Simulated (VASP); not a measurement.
# Ga2SiS (C2/m) in VASP: single point with PBE

Aim: the single point of Ga2SiS with PBE.

Everything below comes from runs of VASP 6.6.1. Logs are shortened: lines on timing, memory, paths and dates and some standing lists are left out, and cuts for length are marked.

## 1. The cell of the first run

It takes space group C2/m (No. 12, monoclinic). Conventional cell: a = 7.000 Å, b = 7.025 Å, c = 4.797 Å, α = 90.00°, β = 118.46°, γ = 90.00°. Within 3.3 Å of Ga (site symmetry -1) lie 2 Si at 2.48 Å and 2 S at 2.81 Å. Within 3.2 Å of Si (site symmetry 2/m) lie 2 S at 2.40 Å and 4 Ga at 2.48 Å. S (site symmetry 2/m) has 2 Si at 2.40 Å and 4 Ga at 2.81 Å within 3.2 Å.

The cell was generated, and may not be a known phase.

## 2. Single point, PBE

INCAR

```
SYSTEM = Ga2SiS
PREC = Accurate
ENCUT = 500
EDIFF = 1E-6
ISMEAR = 0
SIGMA = 0.15
LREAL = .FALSE.
LASPH = .TRUE.
NELM = 120
ALGO = Normal
ISIF = 2
LWAVE = .FALSE.
LCHARG = .FALSE.
GGA = PE
NBANDS = 26
GGA_COMPAT = .FALSE.
```

KPOINTS

```
Automatic mesh
0
G
  3 3 4
  0 0 0
```

POSCAR

```
Ga2SiS
1.0
    4.3538741840     -3.5125106821     -0.5475407275
    4.3538741840      3.5125106821     -0.5475407275
   -2.9734958501      0.0000000000      3.7639471778
Ga Si S
2 1 1
Direct
    0.0000000000      0.5000000000      0.0000000000
    0.5000000000      0.0000000000      0.0000000000
    0.0000000000      0.0000000000      0.5000000000
    0.0000000000      0.0000000000      0.0000000000
```

Potentials or basis: VASP PAW PBE potentials, release 64 (Ga_d, Si, S).

The run is started by

```bash
$ cat potpaw_PBE.64/Ga_d/POTCAR potpaw_PBE.64/Si/POTCAR potpaw_PBE.64/S/POTCAR > POTCAR
$ mpirun -np 1 vasp_std > vasp.out
```

OUTCAR:

```text
SYSTEM = Ga2SiS
   PREC = Accurate
   ENCUT = 500
   EDIFF = 1E-6
   ISMEAR = 0
   LREAL = .FALSE.
   LASPH = .TRUE.
   NELM = 120
   ISIF = 2
   GGA = PE

 ion  position               nearest neighbor table
   1  0.000  0.500  0.000-   3 2.48   3 2.48   4 2.81   4 2.81
   2  0.500  0.000  0.000-   3 2.48   3 2.48   4 2.81   4 2.81
   3  0.000  0.000  0.500-   4 2.40   4 2.40   1 2.48   2 2.48   1 2.48   2 2.48
   4  0.000  0.000  0.000-   3 2.40   3 2.40   1 2.81   2 2.81   1 2.81   2 2.81

  Warning from LATTYP: Got some problem with cell dimensions!
  Tried to take original basis but could not verify dimensions!
  LATTYP: Found a base centered monoclinic cell.
 ALAT       =     7.0002042251
 B/A-ratio  =     1.0035452022
 C/A-ratio  =     0.6852324708
 COS(beta)  =    -0.4766067819

  Lattice vectors:

 A1 = (  -1.3803783339,   3.5125106821,  -3.2164064503)
 A2 = (  -1.3803783339,  -3.5125106821,  -3.2164064503)
 A3 = (  -2.9734958501,   0.0000000000,   3.7639471778)

Analysis of symmetry for initial positions (statically):
=====================================================================
 Subroutine PRICEL returns:
 Original cell was already a primitive cell.

 Routine SETGRP: Setting up the symmetry group for a
 base centered monoclinic supercell.

 Subroutine GETGRP returns: Found  4 space group operations
 (whereof  4 operations were pure point group operations)
 out of a pool of  4 trial point group operations.

The static configuration has the point symmetry C_2h.

Analysis of symmetry for dynamics (positions and initial velocities):
=====================================================================
 Subroutine PRICEL returns:
 Original cell was already a primitive cell.

 Routine SETGRP: Setting up the symmetry group for a
 base centered monoclinic supercell.

 Subroutine GETGRP returns: Found  4 space group operations
 (whereof  4 operations were pure point group operations)
 out of a pool of  4 trial point group operations.

The dynamic configuration has the point symmetry C_2h.

 Subroutine INISYM returns: Found  4 space group operations
 (whereof  4 operations are pure point group operations),
 and found     1 'primitive' translations

----------------------------------------------------------------------------------------

                                     Primitive cell

  volume of cell :     103.6868

  direct lattice vectors                    reciprocal lattice vectors
     4.353874184 -3.512510682 -0.547540728     0.127508075 -0.142348322  0.100730620
     4.353874184  3.512510682 -0.547540728     0.127508075  0.142348322  0.100730620
    -2.973495850  0.000000000  3.763947178     0.037097154  0.000000000  0.294985073

  length of vectors
     5.620832016  5.620832016  4.796767237     0.216027803  0.216027803  0.297308581

  position of ions in fractional coordinates (direct lattice)
     1.000000000  0.500000000  0.000000000
     0.500000000  1.000000000  0.000000000
     0.000000000  0.000000000  0.500000000
     0.000000000  0.000000000  0.000000000

  ion indices of the primitive-cell ions
   primitive index   ion index
                 1           1
                 2           2
                 3           3
                 4           4

----------------------------------------------------------------------------------------

 KPOINTS: Automatic mesh

Automatic generation of k-mesh.
 Grid dimensions read from file:
 generate k-points for:    3    3    4

 Generating k-lattice:

  Cartesian coordinates                     Fractional coordinates (reciprocal lattice)
     0.042502692 -0.047449441  0.033576873     0.333333333 -0.000000000 -0.000000000
     0.042502692  0.047449441  0.033576873    -0.000000000  0.333333333 -0.000000000
     0.009274289  0.000000000  0.073746268     0.000000000  0.000000000  0.250000000

  Length of vectors
     0.072009268  0.072009268  0.074327145

  Shift w.r.t. Gamma in fractional coordinates (k-lattice)
     0.000000000  0.000000000  0.000000000

 Subroutine IBZKPT returns following result:
 ===========================================

 Found     14 irreducible k-points:

 Following reciprocal coordinates:
            Coordinates               Weight
  0.000000  0.000000  0.000000      1.000000
  0.333333  0.000000  0.000000      4.000000
  0.333333  0.333333  0.000000      2.000000
 -0.333333  0.333333  0.000000      2.000000
 -0.000000 -0.000000  0.250000      2.000000
  0.333333  0.000000  0.250000      4.000000
 -0.333333  0.000000  0.250000      4.000000
  0.333333  0.333333  0.250000      2.000000
 -0.333333  0.333333  0.250000      4.000000
 -0.333333 -0.333333  0.250000      2.000000
 -0.000000 -0.000000  0.500000      1.000000
  0.333333  0.000000  0.500000      4.000000
  0.333333  0.333333  0.500000      2.000000
 -0.333333  0.333333  0.500000      2.000000
   k-points           NKPTS =     14   k-points in BZ     NKDIM =     14   number of bands    NBANDS=     26
   number of dos      NEDOS =    301   number of ions     NIONS =      4
   total plane-waves  NPLWV =  63504
   dimension x,y,z NGX =    42 NGY =   42 NGZ =   36
   dimension x,y,z NGXF=    84 NGYF=   84 NGZF=   72
   ions per type =               2   1   1
   NGX,Y,Z   is equivalent  to a cutoff of  12.42, 12.42, 12.48 a.u.
   NGXF,Y,Z  is equivalent  to a cutoff of  24.84, 24.84, 24.95 a.u.
 SYSTEM =  Ga2SiS
   PREC   = accura    normal or accurate (medium, high low for compatibility)
   ISTART =      0    job   : 0-new  1-cont  2-samecut
   ICHARG =      2    charge: 1-file 2-atom 10-const
   ISPIN  =      1    spin polarized calculation?
   LNONCOLLINEAR =      F non collinear calculations
   LSORBIT =      F    spin-orbit coupling
   LASPH  =      T    aspherical Exc in radial PAW
   ENCUT  =  500.0 eV  36.75 Ry    6.06 a.u.  10.25 10.25  8.75*2*pi/ulx,y,z
   NELM   =    120;   NELMIN=  2; NELMDL= -5     # of ELM steps
   EDIFF  = 0.1E-05   stopping-criterion for ELM
   LREAL  =      F    real-space projection
   EDIFFG = 0.1E-04   stopping-criterion for IOM
   NSW    =      0    number of steps for IOM
   IBRION =     -1    ionic relax: 0-MD 1-quasi-New 2-CG
   NFREE  =      0    steps in history (QN), initial steepest desc. (CG)
   ISIF   =      2    stress and relaxation
   ISYM   =      2    0-nonsym 1-usesym 2-fastsym
   POTIM  = 0.5000    time-step for ionic-motion
   TEBEG  =    0.0;   TEEND  =   0.0 temperature during run
   PSTRESS=    0.0 pullay stress
   NELECT =      36.0000    total number of electrons
   NUPDOWN=      -1.0000    fix difference up-down
   EMIN   =  10.00;   EMAX   =-10.00  energy-range for DOS
   EFERMI =   0.00;   METHOD = LEGACY
   ISMEAR =     0;   SIGMA  =   0.15  broadening in eV -4-tet -1-fermi 0-gaus
   EFERMI_NEDOS =   21; number of points for ismear=-14 and -15
   IALGO  =     38    algorithm
   IMIX   =      4    mixing-type and parameters
     AMIX     =   0.40;   BMIX     =  1.00
     AMIX_MAG =   1.60;   BMIX_MAG =  1.00
  volume/ion in A,a.u.               =      25.92       174.93
  Fermi-wavevector in a.u.,A,eV,Ry     =   1.150627  2.174369 18.013326  1.323942
  Thomas-Fermi vector in A             =   2.287290
   LORBIT       =      0    0 simple, 1 ext, 2 COOP (PROOUT), +10 PAW based schemes
   GGA     = PE    functional components
   LHFCALC =     F    Hartree Fock is set to
   AEXX    =    0.0000 exact exchange contribution
   IVDW    =     0    specifies the selected vdW correction
   LEPSILON=     F    determine dielectric tensor
   LRPA    =     F    only Hartree local field effects (RPA)
 non-spin polarized calculation
 Gauss-broadening in eV      SIGMA  =   0.15
  energy-cutoff  :      500.00
  volume of cell :      103.69
 maximum number of plane-waves:      2644
 NGX is ok and might be reduce to    42
   NGX = 21   NGY = 21   NGZ = 17

 number of electron      35.9999981 magnetization

 Free energy of the ion-electron system (eV)
  ---------------------------------------------------
  ext. energy  EPLUGINS =         0.00000000
  ---------------------------------------------------
  free energy    TOTEN  =       -14.41925864 eV

  energy without entropy =      -14.40592161  energy(sigma->0) =      -14.41259013

 E-fermi :   3.2232     XC(G=0):  -8.6040

 val. band max:        3.0825752433   @ k =  -0.0000  -0.0000   0.2500
 cond. band min:       3.2878482524   @ k =   0.3333   0.0000   0.5000
 fundamental gap:      0.2052730092
 Fermi energy:         3.2231811459

 k-point     1 :       0.0000    0.0000    0.0000
  band No.  band energies     occupation
      1     -12.0020      2.00000
      2     -11.8095      2.00000
      3     -11.7927      2.00000
      4     -11.7700      2.00000
      5     -11.7578      2.00000
      6     -11.7501      2.00000
[... 18 lines left out ...]
     25       8.7421      0.00000
     26       9.3336      0.00000

 k-point     2 :       0.3333    0.0000    0.0000
  band No.  band energies     occupation
      1     -11.9209      2.00000
      2     -11.7887      2.00000
      3     -11.7840      2.00000
      4     -11.7764      2.00000
      5     -11.7612      2.00000
      6     -11.7409      2.00000
[... 18 lines left out ...]
     25       9.4131      0.00000
     26      10.2309      0.00000

 k-point     3 :       0.3333    0.3333    0.0000
  band No.  band energies     occupation
      1     -11.8676      2.00000
      2     -11.7886      2.00000
      3     -11.7876      2.00000
      4     -11.7640      2.00000
      5     -11.7620      2.00000
      6     -11.7534      2.00000
[... 18 lines left out ...]
     25       9.6816      0.00000
     26      10.3576      0.00000

 k-point     4 :      -0.3333    0.3333    0.0000
  band No.  band energies     occupation
      1     -11.8455      2.00000
      2     -11.8071      2.00000
      3     -11.7842      2.00000
      4     -11.7739      2.00000
      5     -11.7595      2.00000
      6     -11.7524      2.00000
[... 18 lines left out ...]
     25       9.3000      0.00000
     26       9.8233      0.00000

 k-point     5 :      -0.0000   -0.0000    0.2500
  band No.  band energies     occupation
      1     -11.9429      2.00000
      2     -11.8010      2.00000
      3     -11.7792      2.00000
      4     -11.7778      2.00000
      5     -11.7537      2.00000
      6     -11.7447      2.00000
[... 18 lines left out ...]
     25       9.2237      0.00000
     26       9.9701      0.00000

 k-point     6 :       0.3333    0.0000    0.2500
  band No.  band energies     occupation
      1     -11.8725      2.00000
      2     -11.8131      2.00000
      3     -11.7838      2.00000
      4     -11.7737      2.00000
      5     -11.7563      2.00000
      6     -11.7540      2.00000
[... 18 lines left out ...]
     25       8.8287      0.00000
     26       9.4421      0.00000

 k-point     7 :      -0.3333    0.0000    0.2500
  band No.  band energies     occupation
      1     -11.9164      2.00000
      2     -11.8004      2.00000
      3     -11.7810      2.00000
      4     -11.7787      2.00000
      5     -11.7632      2.00000
      6     -11.7422      2.00000
[... 18 lines left out ...]
     25       8.7822      0.00000
     26      10.2152      0.00000

 k-point     8 :       0.3333    0.3333    0.2500
  band No.  band energies     occupation
      1     -11.8400      2.00000
      2     -11.7953      2.00000
      3     -11.7903      2.00000
      4     -11.7722      2.00000
      5     -11.7633      2.00000
      6     -11.7519      2.00000
[... 18 lines left out ...]
     25       9.0962      0.00000
     26       9.9642      0.00000

 k-point     9 :      -0.3333    0.3333    0.2500
  band No.  band energies     occupation
      1     -11.8491      2.00000
      2     -11.8109      2.00000
      3     -11.7740      2.00000
      4     -11.7650      2.00000
      5     -11.7626      2.00000
      6     -11.7536      2.00000
[... 18 lines left out ...]
     25       9.2134      0.00000
     26       9.3136      0.00000

 k-point    10 :      -0.3333   -0.3333    0.2500
  band No.  band energies     occupation
      1     -11.9246      2.00000
      2     -11.7914      2.00000
      3     -11.7872      2.00000
      4     -11.7733      2.00000
      5     -11.7614      2.00000
      6     -11.7472      2.00000
[... 18 lines left out ...]
     25       9.1958      0.00000
     26       9.3116      0.00000

 k-point    11 :      -0.0000   -0.0000    0.5000
  band No.  band energies     occupation
      1     -11.9058      2.00000
      2     -11.7997      2.00000
      3     -11.7979      2.00000
      4     -11.7723      2.00000
      5     -11.7603      2.00000
      6     -11.7482      2.00000
[... 18 lines left out ...]
     25       8.5298      0.00000
     26       9.7054      0.00000

 k-point    12 :       0.3333    0.0000    0.5000
  band No.  band energies     occupation
      1     -11.8619      2.00000
      2     -11.8139      2.00000
      3     -11.7830      2.00000
      4     -11.7646      2.00000
      5     -11.7615      2.00000
      6     -11.7575      2.00000
[... 18 lines left out ...]
     25       9.3220      0.00000
     26      10.1239      0.00000

 k-point    13 :       0.3333    0.3333    0.5000
  band No.  band energies     occupation
      1     -11.8887      2.00000
      2     -11.7906      2.00000
      3     -11.7872      2.00000
      4     -11.7762      2.00000
      5     -11.7596      2.00000
      6     -11.7427      2.00000
[... 18 lines left out ...]
     25      10.1056      0.00000
     26      11.6260      0.00000

 k-point    14 :      -0.3333    0.3333    0.5000
  band No.  band energies     occupation
      1     -11.8757      2.00000
      2     -11.8030      2.00000
      3     -11.7847      2.00000
      4     -11.7733      2.00000
      5     -11.7692      2.00000
      6     -11.7419      2.00000
[... 18 lines left out ...]
     25       9.7923      0.00000
     26       9.8510      0.00000

------------------------ aborting loop because EDIFF is reached ----------------------------------------

  FORCE on cell =-STRESS in cart. coord.  units (eV):
  Direction    XX          YY          ZZ          XY          YZ          ZX
  --------------------------------------------------------------------------------------
  -------------------------------------------------------------------------------------
  Total        0.4486240      0.2347932     -0.1789166      0.0000000      0.0000000     -0.1531022
  in kB        6.9321765      3.6280445     -2.7646351      0.0000000      0.0000000     -2.3657475
  external PRESSURE =       2.5985286 kB  Pullay stress =       0.0000000 kB

 VOLUME and BASIS-vectors are now :
 -----------------------------------------------------------------------------
  energy-cutoff  :      500.00
  volume of cell :      103.69
      direct lattice vectors                 reciprocal lattice vectors
     4.353874184 -3.512510682 -0.547540728     0.127508075 -0.142348322  0.100730620
     4.353874184  3.512510682 -0.547540728     0.127508075  0.142348322  0.100730620
    -2.973495850  0.000000000  3.763947178     0.037097154  0.000000000  0.294985073

 POSITION                                       TOTAL-FORCE (eV/Angst)
 -----------------------------------------------------------------------------------
      2.17694      1.75626     -0.27377        -0.000000     -0.000000     -0.000000
      2.17694     -1.75626     -0.27377         0.000000      0.000000      0.000000
     -1.48675      0.00000      1.88197         0.000000     -0.000000     -0.000000
      0.00000      0.00000      0.00000         0.000000     -0.000000     -0.000000
 -----------------------------------------------------------------------------------
    total drift:                                0.000000      0.000000     -0.000000

  FREE ENERGIE OF THE ION-ELECTRON SYSTEM (eV)
  ---------------------------------------------------
  free  energy   TOTEN  =       -14.4192586408 eV

  energy  without entropy=      -14.4059216143  energy(sigma->0) =      -14.41259013
```

Wall time 48 s (1 thread of Intel Xeon (Emerald Rapids), shared host); peak memory 0.25 GiB.

Results:

* Free energy: -14.4193 eV
* Pressure: 0.3 GPa
* Band gap on the k mesh: zero (bands 18 and 19 overlap by 1.16 eV)

Stress tensor (GPa, compression positive):
```
 0.69  0.00 -0.24
 0.00  0.36  0.00
-0.24  0.00 -0.28
```

Levels at points of the mesh, in eV from the Fermi level:
| k point | band 14 | band 15 | band 16 | band 17 | band 18 | band 19 | band 20 | band 21 | band 22 | band 23 |
| --- | --- | --- | --- | --- | --- | --- | --- | --- | --- | --- |
| (0.00, 0.00, 0.00) | -4.49 | -4.05 | -3.89 | -2.24 | -1.50 | -1.09 | 3.08 | 3.63 | 3.87 | 4.14 |
| (0.00, 0.00, 0.50) | -5.76 | -3.98 | -3.94 | -0.94 | -0.24 | 1.71 | 2.50 | 3.35 | 3.98 | 4.46 |

Caveat: the k points lie up to 0.45 Å⁻¹ apart, too coarse for converged energies and pressures of a metal.

The gap in the log of VASP goes by the Fermi energy; the results here count the filled bands.